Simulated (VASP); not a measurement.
Crystal: Hf3Si2O.

```
CELL_PARAMETERS angstrom
5.30315 0.00000 0.00000
-2.65158 4.59266 0.00000
0.00000 0.00000 4.27811
ATOMIC_POSITIONS crystal
Hf 0.50000 0.00000 0.50000
Hf 0.00000 0.50000 0.50000
Hf 0.50000 0.50000 0.50000
Si 0.33333 0.66667 0.00000
Si 0.66667 0.33333 0.00000
O 0.00000 0.00000 0.00000
```

The cell was generated, and may not be a known phase.

- Program: VASP 6.6.1
- Task: relaxation of cell and atoms
- Functional: PBE
- Potentials or basis: VASP PAW PBE potentials, release 64 (Hf_pv, Si, O)
- Cutoff: 600 eV
- k mesh: 6 × 6 × 4
- Occupations: gaussian, width 0.1 eV
- Spin: no spin polarisation

At the start: pressure 24.4 GPa; volume 17.37 Å³/atom.

Problem. Where does the relaxation end?

Solution. Over 11 steps the energy falls by 518.0 meV/atom and the volume is 22.18 Å³/atom (+27.7 %); space group P6/mmm (No. 191, to 0.1 Å) before and after.

The path:
```tsv
step	energy change (eV)	largest force (eV/Å)	pressure (GPa)	volume (Å³)
1	0.0000	0.0000	24.35	104.20
2	-0.8249	0.0000	-10.50	149.24
3	-1.5722	0.0000	-1.00	128.09
4	-2.0957	0.0000	-1.66	130.33
5	-3.0899	0.0000	0.17	133.54
6	-3.0908	0.0000	-0.72	133.37
7	-3.1072	0.0000	-0.34	133.48
8	-3.1067	0.0000	-0.23	133.50
9	-3.1074	0.0000	0.29	132.64
10	-3.1076	0.0000	0.13	132.90
11	-3.1077	0.0000	-0.07	133.07
```

Final structure:
```
Hf Si O
1.0
     6.41462    0.00000    0.00000
    -3.20731    5.55522    0.00000
     0.00000    0.00000    3.73442
Hf Si O
3 2 1
Direct
  0.50000 0.00000 0.50000
  0.00000 0.50000 0.50000
  0.50000 0.50000 0.50000
  0.33333 0.66667 0.00000
  0.66667 0.33333 0.00000
  0.00000 0.00000 0.00000
```

Caveat: the k points lie up to 0.42 Å⁻¹ apart in the final cell, too coarse for converged energies and pressures of a metal; the volume moved by over 15 % at a fixed basis, so the end points are rough.

Run time: the PBE cell relaxation behind this (6 atoms in its input) took 6.9 min (wall time) on one MPI rank of Intel Xeon 6975P-C (Granite Rapids). Launch command: `mpirun -np 1 vasp_std > vasp.out`. The host was shared with other jobs, which can slow a run.
